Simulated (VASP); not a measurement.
# Ti (Fmmm) in VASP: single point with r2SCAN

Aim: the single point of Ti with r2SCAN.

Program: VASP 6.6.1. These are calculated values, not measurements. Logs are shortened: lines on timing, memory, paths and dates and some standing lists are left out, and cuts for length are marked.

### Step 1. The cell of the first run

The structure is orthorhombic, space group Fmmm (No. 69). Conventional cell: a = 2.956 Å, b = 4.912 Å, c = 9.584 Å, α = 90.00°, β = 90.00°, γ = 90.00°. Ti (site symmetry mm2) has 11 Ti at 2.60 to 3.29 Å within 3.4 Å.

### Step 2. Single point, r2SCAN

File POSCAR:

```
Ti
1.0
    0.0000000000      2.4561042977      4.7920197329
    1.4781415104      0.0000000000      4.7920197329
    1.4781415104      2.4561042977      0.0000000000
Ti
2
Direct
    0.8645112675      0.8645112675      0.1354887325
    0.1354887325      0.1354887325      0.8645112675
```

File INCAR.step1:

```
  PREC = Accurate
  ENCUT = 550
  ISMEAR = 0
  SIGMA = 0.1
  LREAL = F
  LASPH = T
  NELM = 120
  NBANDS = 19
  GGA = PE
  ALGO = Normal
  EDIFF = 1E-5
  LWAVE = T
  LCHARG = F
  GGA_COMPAT = F
  KPAR = 4
```

File INCAR.step2:

```
  PREC = Accurate
  ENCUT = 550
  EDIFF = 1E-6
  ISMEAR = 0
  SIGMA = 0.1
  LREAL = F
  LASPH = T
  NELM = 120
  ALGO = Normal
  ISIF = 2
  LWAVE = F
  LCHARG = F
  METAGGA = R2SCAN
  LMIXTAU = T
  NBANDS = 19
  ISTART = 1
  GGA_COMPAT = F
  KPAR = 4
```

File KPOINTS:

```
regular mesh
0
Gamma
  22 22 22
```

Potentials or basis: VASP PAW PBE potentials, release 64 (Ti_sv).

On the command line:

```
$ cat potpaw_PBE.64/Ti_sv/POTCAR > POTCAR
$ cp INCAR.step1 INCAR
$ mpirun -np 4 vasp_std > vasp.out
$ cp INCAR.step2 INCAR
$ mpirun -np 4 vasp_std > vasp.out
```

OUTCAR:

```text
PREC = Accurate
   ENCUT = 550
   EDIFF = 1E-6
   ISMEAR = 0
   LREAL = F
   LASPH = T
   NELM = 120
   ISIF = 2
   METAGGA = R2SCAN
   ISTART = 1

 ion  position               nearest neighbor table
   1  0.865  0.865  0.135-   2 2.60   2 2.65   2 2.65
   2  0.135  0.135  0.865-   1 2.60   1 2.65   1 2.65

  LATTYP: Found a face centered orthorhombic cell.
 ALAT       =     2.9562830208
 B/A-ratio  =     1.6616164829
 C/A-ratio  =     3.2419221700

  Lattice vectors:

 A1 = (   0.0000000000,   2.4561042977,   4.7920197329)
 A2 = (   1.4781415104,   0.0000000000,   4.7920197329)
 A3 = (   1.4781415104,   2.4561042977,   0.0000000000)

Analysis of symmetry for initial positions (statically):
=====================================================================
 Subroutine PRICEL returns:
 Original cell was already a primitive cell.

 Routine SETGRP: Setting up the symmetry group for a
 face centered orthorhombic supercell.

 Subroutine GETGRP returns: Found  8 space group operations
 (whereof  8 operations were pure point group operations)
 out of a pool of  8 trial point group operations.

The static configuration has the point symmetry D_2h.

Analysis of symmetry for dynamics (positions and initial velocities):
=====================================================================
 Subroutine PRICEL returns:
 Original cell was already a primitive cell.

 Routine SETGRP: Setting up the symmetry group for a
 face centered orthorhombic supercell.

 Subroutine GETGRP returns: Found  8 space group operations
 (whereof  8 operations were pure point group operations)
 out of a pool of  8 trial point group operations.

The dynamic configuration has the point symmetry D_2h.

 Subroutine INISYM returns: Found  8 space group operations
 (whereof  8 operations are pure point group operations),
 and found     1 'primitive' translations

----------------------------------------------------------------------------------------

                                     Primitive cell

  volume of cell :      34.7946

  direct lattice vectors                    reciprocal lattice vectors
     0.000000000  2.456104298  4.792019733    -0.338262606  0.203574417  0.104340138
     1.478141510  0.000000000  4.792019733     0.338262606 -0.203574417  0.104340138
     1.478141510  2.456104298  0.000000000     0.338262606  0.203574417 -0.104340138

  length of vectors
     5.384784252  5.014813600  2.866592166     0.408351562  0.408351562  0.408351562

  position of ions in fractional coordinates (direct lattice)
     0.864511267  0.864511267  0.135488733
     0.135488733  0.135488733  0.864511267

  ion indices of the primitive-cell ions
   primitive index   ion index
                 1           1
                 2           2

----------------------------------------------------------------------------------------

 KPOINTS: regular mesh

Automatic generation of k-mesh.
 Grid dimensions read from file:
 generate k-points for:   22   22   22

 Generating k-lattice:

  Cartesian coordinates                     Fractional coordinates (reciprocal lattice)
    -0.015375573  0.009253383  0.004742734     0.045454545  0.000000000  0.000000000
     0.015375573 -0.009253383  0.004742734     0.000000000  0.045454545  0.000000000
     0.015375573  0.009253383 -0.004742734    -0.000000000 -0.000000000  0.045454545

  Length of vectors
     0.018561435  0.018561435  0.018561435

  Shift w.r.t. Gamma in fractional coordinates (k-lattice)
     0.000000000  0.000000000  0.000000000

 Subroutine IBZKPT returns following result:
 ===========================================

 Found   1530 irreducible k-points:

 Following reciprocal coordinates:
            Coordinates               Weight
  0.000000  0.000000  0.000000      1.000000
  0.045455  0.000000  0.000000      8.000000
  0.090909  0.000000  0.000000      8.000000
  0.136364 -0.000000 -0.000000      8.000000
  0.181818 -0.000000 -0.000000      8.000000
  0.227273  0.000000 -0.000000      8.000000
[... 16 lines left out ...]
  0.500000  0.045455 -0.000000      8.000000
 -0.454545  0.045455  0.000000      8.000000
 [... further k-points ...]
   k-points           NKPTS =   1530   k-points in BZ     NKDIM =   1530   number of bands    NBANDS=     19
   number of dos      NEDOS =    301   number of ions     NIONS =      2
   total plane-waves  NPLWV =  40320
   dimension x,y,z NGX =    42 NGY =   40 NGZ =   24
   dimension x,y,z NGXF=    84 NGYF=   80 NGZF=   48
   ions per type =               2
   NGX,Y,Z   is equivalent  to a cutoff of  12.97, 13.26, 13.92 a.u.
   NGXF,Y,Z  is equivalent  to a cutoff of  25.93, 26.52, 27.84 a.u.
 SYSTEM =  unknown system
   PREC   = accura    normal or accurate (medium, high low for compatibility)
   ISTART =      1    job   : 0-new  1-cont  2-samecut
   ICHARG =      0    charge: 1-file 2-atom 10-const
   ISPIN  =      1    spin polarized calculation?
   LNONCOLLINEAR =      F non collinear calculations
   LSORBIT =      F    spin-orbit coupling
   LASPH  =      T    aspherical Exc in radial PAW
   ENCUT  =  550.0 eV  40.42 Ry    6.36 a.u.  10.30  9.59  5.48*2*pi/ulx,y,z
   NELM   =    120;   NELMIN=  2; NELMDL=  0     # of ELM steps
   EDIFF  = 0.1E-05   stopping-criterion for ELM
   LREAL  =      F    real-space projection
   EDIFFG = 0.1E-04   stopping-criterion for IOM
   NSW    =      0    number of steps for IOM
   IBRION =     -1    ionic relax: 0-MD 1-quasi-New 2-CG
   NFREE  =      0    steps in history (QN), initial steepest desc. (CG)
   ISIF   =      2    stress and relaxation
   ISYM   =      2    0-nonsym 1-usesym 2-fastsym
   POTIM  = 0.5000    time-step for ionic-motion
   TEBEG  =    0.0;   TEEND  =   0.0 temperature during run
   PSTRESS=    0.0 pullay stress
   NELECT =      24.0000    total number of electrons
   NUPDOWN=      -1.0000    fix difference up-down
   EMIN   =  10.00;   EMAX   =-10.00  energy-range for DOS
   EFERMI =   0.00;   METHOD = LEGACY
   ISMEAR =     0;   SIGMA  =   0.10  broadening in eV -4-tet -1-fermi 0-gaus
   EFERMI_NEDOS =   21; number of points for ismear=-14 and -15
   IALGO  =     38    algorithm
   IMIX   =      4    mixing-type and parameters
     AMIX     =   0.40;   BMIX     =  1.00
     AMIX_MAG =   1.60;   BMIX_MAG =  1.00
  volume/ion in A,a.u.               =      17.40       117.40
  Fermi-wavevector in a.u.,A,eV,Ry     =   1.446466  2.733424 28.466962  2.092263
  Thomas-Fermi vector in A             =   2.564531
   LORBIT       =      0    0 simple, 1 ext, 2 COOP (PROOUT), +10 PAW based schemes
   METAGGA = R2SCAN    functional components
   LHFCALC =     F    Hartree Fock is set to
   AEXX    =    0.0000 exact exchange contribution
   IVDW    =     0    specifies the selected vdW correction
   LEPSILON=     F    determine dielectric tensor
   LRPA    =     F    only Hartree local field effects (RPA)
 non-spin polarized calculation
 Gauss-broadening in eV      SIGMA  =   0.10
  energy-cutoff  :      550.00
  volume of cell :       34.79
 maximum number of plane-waves:      1047
 NGX is ok and might be reduce to    42

 number of electron      23.9999999 magnetization

 Free energy of the ion-electron system (eV)
  ---------------------------------------------------
  ext. energy  EPLUGINS =         0.00000000
  ---------------------------------------------------
  free energy    TOTEN  =       -25.56780321 eV

  energy without entropy =      -25.55216174  energy(sigma->0) =      -25.55998247

 E-fermi :   8.0845     XC(G=0): -12.3481

 val. band max:        8.0844162559   @ k =   0.1364  -0.2727   0.0909
 cond. band min:       8.0849875994   @ k =  -0.2727   0.1818   0.1818
 fundamental gap:      0.0005713435
 Fermi energy:         8.0845102732

 k-point     1 :       0.0000    0.0000    0.0000
  band No.  band energies     occupation
      1     -50.8977      2.00000
      2     -50.6940      2.00000
      3     -26.6179      2.00000
      4     -25.7876      2.00000
      5     -25.6908      2.00000
      6     -25.6596      2.00000
[... 11 lines left out ...]
     18      10.4228      0.00000
     19      11.4069      0.00000

 k-point     2 :       0.0455    0.0000    0.0000
  band No.  band energies     occupation
      1     -50.8951      2.00000
      2     -50.6933      2.00000
      3     -26.6129      2.00000
      4     -25.7985      2.00000
      5     -25.6966      2.00000
      6     -25.6671      2.00000
[... 11 lines left out ...]
     18      10.4960      0.00000
     19      11.5447      0.00000

 k-point     3 :       0.0909    0.0000    0.0000
  band No.  band energies     occupation
      1     -50.8874      2.00000
      2     -50.6910      2.00000
      3     -26.5980      2.00000
      4     -25.8302      2.00000
      5     -25.7202      2.00000
      6     -25.6818      2.00000
[... 11 lines left out ...]
     18      10.5965      0.00000
     19      11.8362      0.00000

 k-point     4 :       0.1364   -0.0000   -0.0000
  band No.  band energies     occupation
      1     -50.8752      2.00000
      2     -50.6876      2.00000
      3     -26.5747      2.00000
      4     -25.8803      2.00000
      5     -25.7658      2.00000
      6     -25.6956      2.00000
[... 11 lines left out ...]
     18      10.6486      0.00000
     19      11.7728      0.00000

 k-point     5 :       0.1818   -0.0000   -0.0000
  band No.  band energies     occupation
      1     -50.8591      2.00000
      2     -50.6835      2.00000
      3     -26.5450      2.00000
      4     -25.9452      2.00000
      5     -25.8250      2.00000
      6     -25.7109      2.00000
[... 11 lines left out ...]
     18      10.6645      0.00000
     19      11.6940      0.00000
[... 334 lines left out ...]
      2     -50.6778      2.00000
      3     -26.4153      2.00000
      4     -26.2552      2.00000
      5     -26.0112      2.00000
      6     -25.8136      2.00000
[... 11 lines left out ...]
     18      11.5682      0.00000
     19      11.6980      0.00000

 k-point    22 :       0.4545    0.0455   -0.0000
  band No.  band energies     occupation
      1     -50.7585      2.00000
      2     -50.6774      2.00000
      3     -26.4134      2.00000
      4     -26.3064      2.00000
      5     -26.0250      2.00000
      6     -25.8350      2.00000
[... 11 lines left out ...]
     18      11.8488      0.00000
     19      11.9458      0.00000

 k-point    23 :       0.5000    0.0455   -0.0000
  band No.  band energies     occupation
      1     -50.7489      2.00000
      2     -50.6770      2.00000
      3     -26.4199      2.00000
      4     -26.3358      2.00000
      5     -26.0318      2.00000
      6     -25.8471      2.00000
[... 11 lines left out ...]
     18      12.0570      0.00000
     19      12.2998      0.00000

 k-point    24 :      -0.4545    0.0455    0.0000
  band No.  band energies     occupation
      1     -50.7472      2.00000
      2     -50.6751      2.00000
      3     -26.4294      2.00000
      4     -26.3404      2.00000
      5     -26.0397      2.00000
      6     -25.8471      2.00000
[... 11 lines left out ...]
     18      12.1050      0.00000
     19      12.6251      0.00000

 [... further k-points ...]

------------------------ aborting loop because EDIFF is reached ----------------------------------------

  FORCE on cell =-STRESS in cart. coord.  units (eV):
  Direction    XX          YY          ZZ          XY          YZ          ZX
  --------------------------------------------------------------------------------------
  -------------------------------------------------------------------------------------
  Total        0.1002763      0.0924461      0.1146095     -0.0000000      0.0000000      0.0000000
  in kB        4.6173985      4.2568461      5.2773957     -0.0000000      0.0000000      0.0000000
  external PRESSURE =       4.7172134 kB  Pullay stress =       0.0000000 kB

 VOLUME and BASIS-vectors are now :
 -----------------------------------------------------------------------------
  energy-cutoff  :      550.00
  volume of cell :       34.79
      direct lattice vectors                 reciprocal lattice vectors
     0.000000000  2.456104298  4.792019733    -0.338262606  0.203574417  0.104340138
     1.478141510  0.000000000  4.792019733     0.338262606 -0.203574417  0.104340138
     1.478141510  2.456104298  0.000000000     0.338262606  0.203574417 -0.104340138

 POSITION                                       TOTAL-FORCE (eV/Angst)
 -----------------------------------------------------------------------------------
      1.47814      2.45610      8.28551         0.000000      0.000000      0.017544
      1.47814      2.45610      1.29853         0.000000      0.000000     -0.017544
 -----------------------------------------------------------------------------------
    total drift:                                0.000000      0.000000      0.000000

  FREE ENERGIE OF THE ION-ELECTRON SYSTEM (eV)
  ---------------------------------------------------
  free  energy   TOTEN  =       -25.5678032113 eV

  energy  without entropy=      -25.5521617356  energy(sigma->0) =      -25.55998247
```

It took 12 min on 4 MPI ranks of Intel Xeon 6975P-C (Granite Rapids), shared host; peak memory 0.92 GiB.

Results:

* Free energy: -25.5678 eV
* Pressure: 0.5 GPa
* Largest force: 0.018 eV/Å
* Band gap on the k mesh: zero (bands 12 and 13 overlap by 1.58 eV)

Forces on the atoms (eV/Å):
```
Ti   0.000  0.000  0.018
Ti   0.000  0.000 -0.018
```

Stress tensor (GPa, compression positive):
```
0.46 0.00 0.00
0.00 0.43 0.00
0.00 0.00 0.53
```

Caveat: the PAW data sets were made with another functional, which shifts forces and pressure a little.
